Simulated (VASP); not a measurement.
# WSe2 in VASP: single point with PBEsol

Aim: the single point of WSe2 with PBEsol.

Everything below comes from runs of VASP 6.6.1. Logs are shortened: lines on timing, memory, paths and dates and some standing lists are left out, and cuts for length are marked.

## 1. The cell of the first run

The cell holds a slab with vacuum, 3 atoms: a = 3.270 Å, b = 3.270 Å, c = 25.666 Å, α = 90.00°, β = 90.00°, γ = 120.00°.

## 2. Single point, PBEsol

INCAR reads:

```
PREC = Accurate
ENCUT = 400
EDIFF = 1E-6
ISMEAR = 0
SIGMA = 0.04
LREAL = F
LASPH = T
NELM = 120
ALGO = Normal
ISIF = 2
LWAVE = F
LCHARG = F
LDIPOL = T
IDIPOL = 3
DIPOL = 0.5 0.5 0.639
GGA = PS
NBANDS = 20
GGA_COMPAT = F
NELMDL = -8
```

KPOINTS reads:

```
Automatic mesh
0
Gamma
  12 12 1
```

POSCAR reads:

```
WSe2
1.0
    3.2702460769      0.0000000000      0.0000000000
   -1.6351230385      2.8321161792      0.0000000000
    0.0000000000      0.0000000000     25.6655131605
Se W
2 1
Direct
    0.3333333333      0.6666666667      0.5725306569
    0.3333333333      0.6666666667      0.7040817781
    1.0000000000      0.0000000000      0.6390448592
```

Potentials or basis: VASP PAW PBE potentials, release 64 (Se, W_sv).

Launch:

```bash
$ cat potpaw_PBE.64/Se/POTCAR potpaw_PBE.64/W_sv/POTCAR > POTCAR
$ mpirun -np 1 vasp_std > vasp.out
```

OUTCAR:

```text
PREC = Accurate
   ENCUT = 400
   EDIFF = 1E-6
   ISMEAR = 0
   LREAL = F
   LASPH = T
   NELM = 120
   ISIF = 2
   GGA = PS
   NELMDL = -8

 ion  position               nearest neighbor table
   1  0.333  0.667  0.573-   3 2.55   3 2.55   3 2.55
   2  0.333  0.667  0.704-   3 2.52   3 2.52   3 2.52
   3  0.000  0.000  0.639-   2 2.52   2 2.52   2 2.52   1 2.55   1 2.55   1 2.55

  LATTYP: Found a hexagonal cell.
 ALAT       =     3.2702460769
 C/A-ratio  =     7.8481901842

  Lattice vectors:

 A1 = (   3.2702460769,   0.0000000000,   0.0000000000)
 A2 = (  -1.6351230385,   2.8321161792,   0.0000000000)
 A3 = (   0.0000000000,   0.0000000000,  25.6655131605)

Analysis of symmetry for initial positions (statically):
=====================================================================
 Subroutine PRICEL returns:
 Original cell was already a primitive cell.

 Routine SETGRP: Setting up the symmetry group for a
 hexagonal supercell.

 Subroutine GETGRP returns: Found  6 space group operations
 (whereof  6 operations were pure point group operations)
 out of a pool of 24 trial point group operations.

The static configuration has the point symmetry C_3v.

Analysis of symmetry for dynamics (positions and initial velocities):
=====================================================================
 Subroutine PRICEL returns:
 Original cell was already a primitive cell.

 Routine SETGRP: Setting up the symmetry group for a
 hexagonal supercell.

 Subroutine GETGRP returns: Found  6 space group operations
 (whereof  6 operations were pure point group operations)
 out of a pool of 24 trial point group operations.

The dynamic configuration has the point symmetry C_3v.

 Subroutine INISYM returns: Found  6 space group operations
 (whereof  6 operations are pure point group operations),
 and found     1 'primitive' translations

----------------------------------------------------------------------------------------

                                     Primitive cell

  volume of cell :     237.7067

  direct lattice vectors                    reciprocal lattice vectors
     3.270246077  0.000000000  0.000000000     0.305787386  0.176546430  0.000000000
    -1.635123038  2.832116179  0.000000000     0.000000000  0.353092859  0.000000000
     0.000000000  0.000000000 25.665513161     0.000000000  0.000000000  0.038962790

  length of vectors
     3.270246077  3.270246077 25.665513161     0.353092859  0.353092859  0.038962790

  position of ions in fractional coordinates (direct lattice)
     0.333333333  0.666666667  0.572530657
     0.333333333  0.666666667  0.704081778
     0.000000000  0.000000000  0.639044859

  ion indices of the primitive-cell ions
   primitive index   ion index
                 1           1
                 2           2
                 3           3

----------------------------------------------------------------------------------------

 KPOINTS: Automatic mesh

Automatic generation of k-mesh.
 Grid dimensions read from file:
 generate k-points for:   12   12    1

 Generating k-lattice:

  Cartesian coordinates                     Fractional coordinates (reciprocal lattice)
     0.025482282  0.014712202  0.000000000     0.083333333  0.000000000  0.000000000
     0.000000000  0.029424405  0.000000000     0.000000000  0.083333333  0.000000000
     0.000000000  0.000000000  0.038962790     0.000000000  0.000000000  1.000000000

  Length of vectors
     0.029424405  0.029424405  0.038962790

  Shift w.r.t. Gamma in fractional coordinates (k-lattice)
     0.000000000  0.000000000  0.000000000

 Subroutine IBZKPT returns following result:
 ===========================================

 Found     19 irreducible k-points:

 Following reciprocal coordinates:
            Coordinates               Weight
  0.000000  0.000000  0.000000      1.000000
  0.083333  0.000000  0.000000      6.000000
  0.166667  0.000000  0.000000      6.000000
  0.250000  0.000000  0.000000      6.000000
  0.333333  0.000000  0.000000      6.000000
  0.416667  0.000000  0.000000      6.000000
[... 11 lines left out ...]
  0.333333  0.250000  0.000000     12.000000
  0.333333  0.333333  0.000000      2.000000
   k-points           NKPTS =     19   k-points in BZ     NKDIM =     19   number of bands    NBANDS=     20
   number of dos      NEDOS =    301   number of ions     NIONS =      3
   total plane-waves  NPLWV =  96768
   dimension x,y,z NGX =    24 NGY =   24 NGZ =  168
   dimension x,y,z NGXF=    48 NGYF=   48 NGZF=  336
   ions per type =               2   1
   NGX,Y,Z   is equivalent  to a cutoff of  12.20, 12.20, 10.88 a.u.
   NGXF,Y,Z  is equivalent  to a cutoff of  24.40, 24.40, 21.76 a.u.
 SYSTEM =  unknown system
   PREC   = accura    normal or accurate (medium, high low for compatibility)
   ISTART =      0    job   : 0-new  1-cont  2-samecut
   ICHARG =      2    charge: 1-file 2-atom 10-const
   ISPIN  =      1    spin polarized calculation?
   LNONCOLLINEAR =      F non collinear calculations
   LSORBIT =      F    spin-orbit coupling
   LASPH  =      T    aspherical Exc in radial PAW
   ENCUT  =  400.0 eV  29.40 Ry    5.42 a.u.   5.33  5.33 41.85*2*pi/ulx,y,z
   NELM   =    120;   NELMIN=  2; NELMDL= -8     # of ELM steps
   EDIFF  = 0.1E-05   stopping-criterion for ELM
   LREAL  =      F    real-space projection
   EDIFFG = 0.1E-04   stopping-criterion for IOM
   NSW    =      0    number of steps for IOM
   IBRION =     -1    ionic relax: 0-MD 1-quasi-New 2-CG
   NFREE  =      0    steps in history (QN), initial steepest desc. (CG)
   ISIF   =      2    stress and relaxation
   ISYM   =      2    0-nonsym 1-usesym 2-fastsym
   POTIM  = 0.5000    time-step for ionic-motion
   TEBEG  =    0.0;   TEEND  =   0.0 temperature during run
   PSTRESS=    0.0 pullay stress
   NELECT =      26.0000    total number of electrons
   NUPDOWN=      -1.0000    fix difference up-down
   EMIN   =  10.00;   EMAX   =-10.00  energy-range for DOS
   EFERMI =   0.00;   METHOD = LEGACY
   ISMEAR =     0;   SIGMA  =   0.04  broadening in eV -4-tet -1-fermi 0-gaus
   EFERMI_NEDOS =   21; number of points for ismear=-14 and -15
   IALGO  =     38    algorithm
   IMIX   =      4    mixing-type and parameters
     AMIX     =   0.40;   BMIX     =  1.00
     AMIX_MAG =   1.60;   BMIX_MAG =  1.00
  volume/ion in A,a.u.               =      79.24       534.71
  Fermi-wavevector in a.u.,A,eV,Ry     =   0.782923  1.479509  8.339932  0.612968
  Thomas-Fermi vector in A             =   1.886745
   LORBIT       =      0    0 simple, 1 ext, 2 COOP (PROOUT), +10 PAW based schemes
   GGA     = PS    functional components
   LHFCALC =     F    Hartree Fock is set to
   AEXX    =    0.0000 exact exchange contribution
   IVDW    =     0    specifies the selected vdW correction
   LEPSILON=     F    determine dielectric tensor
   LRPA    =     F    only Hartree local field effects (RPA)
 non-spin polarized calculation
 Gauss-broadening in eV      SIGMA  =   0.04
  energy-cutoff  :      400.00
  volume of cell :      237.71
 maximum number of plane-waves:      4363
 NGX is ok and might be reduce to    24
   NGX = 11   NGY = 11   NGZ = 83

 dipolmoment           0.000000      0.000000     -0.000057 electrons x Angstroem

 number of electron      26.0000002 magnetization

 dipolmoment           0.000000      0.000000      0.001641 electrons x Angstroem

 Free energy of the ion-electron system (eV)
  ---------------------------------------------------
  ext. energy  EPLUGINS =         0.00000000
  ---------------------------------------------------
  free energy    TOTEN  =       -23.22653150 eV

  energy without entropy =      -23.22653150  energy(sigma->0) =      -23.22653150

 E-fermi :  -1.8940     XC(G=0):  -3.1725

 val. band max:       -2.3152216260   @ k =   0.3333   0.3333   0.0000
 cond. band min:      -0.6856318942   @ k =   0.1667   0.1667   0.0000
 fundamental gap:      1.6295897318
 Fermi energy:        -1.8940025499

 k-point     1 :       0.0000    0.0000    0.0000
  band No.  band energies     occupation
      1     -76.2838      2.00000
      2     -40.5427      2.00000
      3     -40.3878      2.00000
      4     -40.3878      2.00000
      5     -17.1738      2.00000
      6     -15.9223      2.00000
[... 12 lines left out ...]
     19       2.5031      0.00000
     20       2.8392      0.00000

 k-point     2 :       0.0833    0.0000    0.0000
  band No.  band energies     occupation
      1     -76.2831      2.00000
      2     -40.5395      2.00000
      3     -40.4047      2.00000
      4     -40.3917      2.00000
      5     -17.0661      2.00000
      6     -15.8667      2.00000
[... 12 lines left out ...]
     19       2.6446      0.00000
     20       3.0329      0.00000

 k-point     3 :       0.1667    0.0000    0.0000
  band No.  band energies     occupation
      1     -76.2810      2.00000
      2     -40.5308      2.00000
      3     -40.4505      2.00000
      4     -40.4025      2.00000
      5     -16.7570      2.00000
      6     -15.7077      2.00000
[... 12 lines left out ...]
     19       3.0418      0.00000
     20       3.4572      0.00000

 k-point     4 :       0.2500    0.0000    0.0000
  band No.  band energies     occupation
      1     -76.2782      2.00000
      2     -40.5189      2.00000
      3     -40.5125      2.00000
      4     -40.4172      2.00000
      5     -16.2905      2.00000
      6     -15.4701      2.00000
[... 12 lines left out ...]
     19       3.6565      0.00000
     20       4.0700      0.00000

 k-point     5 :       0.3333    0.0000    0.0000
  band No.  band energies     occupation
      1     -76.2753      2.00000
      2     -40.5740      2.00000
      3     -40.5067      2.00000
      4     -40.4318      2.00000
      5     -15.7516      2.00000
      6     -15.2019      2.00000
[... 12 lines left out ...]
     19       4.3291      0.00000
     20       4.3618      0.00000

 k-point     6 :       0.4167    0.0000    0.0000
  band No.  band energies     occupation
      1     -76.2733      2.00000
      2     -40.6185      2.00000
      3     -40.4979      2.00000
      4     -40.4425      2.00000
      5     -15.2870      2.00000
      6     -14.9789      2.00000
[... 12 lines left out ...]
     19       4.5483      0.00000
     20       4.6609      0.00000

 k-point     7 :       0.5000    0.0000    0.0000
  band No.  band energies     occupation
      1     -76.2725      2.00000
      2     -40.6347      2.00000
      3     -40.4947      2.00000
      4     -40.4464      2.00000
      5     -15.0963      2.00000
      6     -14.8886      2.00000
[... 12 lines left out ...]
     19       4.7237      0.00000
     20       4.7728      0.00000
[... 162 lines left out ...]
 k-point    15 :       0.3333    0.1667    0.0000
  band No.  band energies     occupation
      1     -76.2725      2.00000
      2     -40.6038      2.00000
      3     -40.4947      2.00000
      4     -40.4782      2.00000
      5     -15.1278      2.00000
      6     -14.8851      2.00000
[... 12 lines left out ...]
     19       5.2413      0.00000
     20       5.5237      0.00000

 k-point    16 :       0.4167    0.1667    0.0000
  band No.  band energies     occupation
      1     -76.2719      2.00000
      2     -40.6145      2.00000
      3     -40.4919      2.00000
      4     -40.4850      2.00000
      5     -14.9616      2.00000
      6     -14.8008      2.00000
[... 12 lines left out ...]
     19       5.6393      0.00000
     20       6.0040      0.00000

 k-point    17 :       0.2500    0.2500    0.0000
  band No.  band energies     occupation
      1     -76.2725      2.00000
      2     -40.5891      2.00000
      3     -40.4947      2.00000
      4     -40.4931      2.00000
      5     -15.1381      2.00000
      6     -14.8838      2.00000
[... 12 lines left out ...]
     19       5.1076      0.00000
     20       5.5336      0.00000

 k-point    18 :       0.3333    0.2500    0.0000
  band No.  band energies     occupation
      1     -76.2715      2.00000
      2     -40.5921      2.00000
      3     -40.5180      2.00000
      4     -40.4903      2.00000
      5     -14.8842      2.00000
      6     -14.7473      2.00000
[... 12 lines left out ...]
     19       4.8084      0.00000
     20       6.1178      0.00000

 k-point    19 :       0.3333    0.3333    0.0000
  band No.  band energies     occupation
      1     -76.2711      2.00000
      2     -40.5725      2.00000
      3     -40.5479      2.00000
      4     -40.4887      2.00000
      5     -14.7960      2.00000
      6     -14.6905      2.00000
[... 12 lines left out ...]
     19       4.2038      0.00000
     20       6.3601      0.00000

------------------------ aborting loop because EDIFF is reached ----------------------------------------

 vacuum level on the upper side and lower side of the slab       (xc-potential included)         0.007        -0.025

  FORCE on cell =-STRESS in cart. coord.  units (eV):
  Direction    XX          YY          ZZ          XY          YZ          ZX
  --------------------------------------------------------------------------------------
  -------------------------------------------------------------------------------------
  Total       -0.2082391     -0.2082391     -0.7310937      0.0000000      0.0000000      0.0000000
  in kB       -1.4035615     -1.4035615     -4.9276760      0.0000000      0.0000000      0.0000000
  external PRESSURE =      -2.5782664 kB  Pullay stress =       0.0000000 kB

 VOLUME and BASIS-vectors are now :
 -----------------------------------------------------------------------------
  energy-cutoff  :      400.00
  volume of cell :      237.71
      direct lattice vectors                 reciprocal lattice vectors
     3.270246077  0.000000000  0.000000000     0.305787386  0.176546430  0.000000000
    -1.635123038  2.832116179  0.000000000     0.000000000  0.353092859  0.000000000
     0.000000000  0.000000000 25.665513161     0.000000000  0.000000000  0.038962790

 POSITION                                       TOTAL-FORCE (eV/Angst)
 -----------------------------------------------------------------------------------
     -0.00000      1.88808     14.69429         0.000000     -0.000000      0.478586
     -0.00000      1.88808     18.07062        -0.000000      0.000000      0.068298
      0.00000      0.00000     16.40141         0.000000     -0.000000     -0.546884
 -----------------------------------------------------------------------------------
    total drift:                                0.000000     -0.000000      0.000532

  FREE ENERGIE OF THE ION-ELECTRON SYSTEM (eV)
  ---------------------------------------------------
  free  energy   TOTEN  =       -23.2265315019 eV

  energy  without entropy=      -23.2265315019  energy(sigma->0) =      -23.22653150

 vacuum level on the upper side and lower side of the slab         2.810         2.777
```

Run time: 1.9 min. Hardware: 1 thread of Intel Xeon 8481C, shared host; peak memory 0.32 GiB.

Results:

```
Free energy            : -23.2265 eV
Largest force          : 0.547 eV/Å
Band gap on the k mesh : 1.63 eV (least direct gap 1.72 eV)
```

Forces in eV/Å, atoms in the order of the input:
```
Se   0.000  0.000  0.479
Se   0.000  0.000  0.068
W    0.000  0.000 -0.547
```

Levels at points of the mesh, in eV from the valence-band top:
```
           k point  band 9  band 10  band 11  band 12  band 13  band 14  band 15  band 16  band 17  band 18
(0.00, 0.00, 0.00)   -2.27    -2.27    -1.12    -1.12    -0.46     3.03     3.03     3.23     3.23     4.37
(0.50, 0.00, 0.00)   -4.22    -2.95    -2.23    -1.03    -0.81     2.54     2.83     3.71     4.44     4.46
```

Caveat: the PAW data sets were made with another functional, which shifts forces and pressure a little; spin-orbit coupling is left out, which moves the levels of the heavy elements.
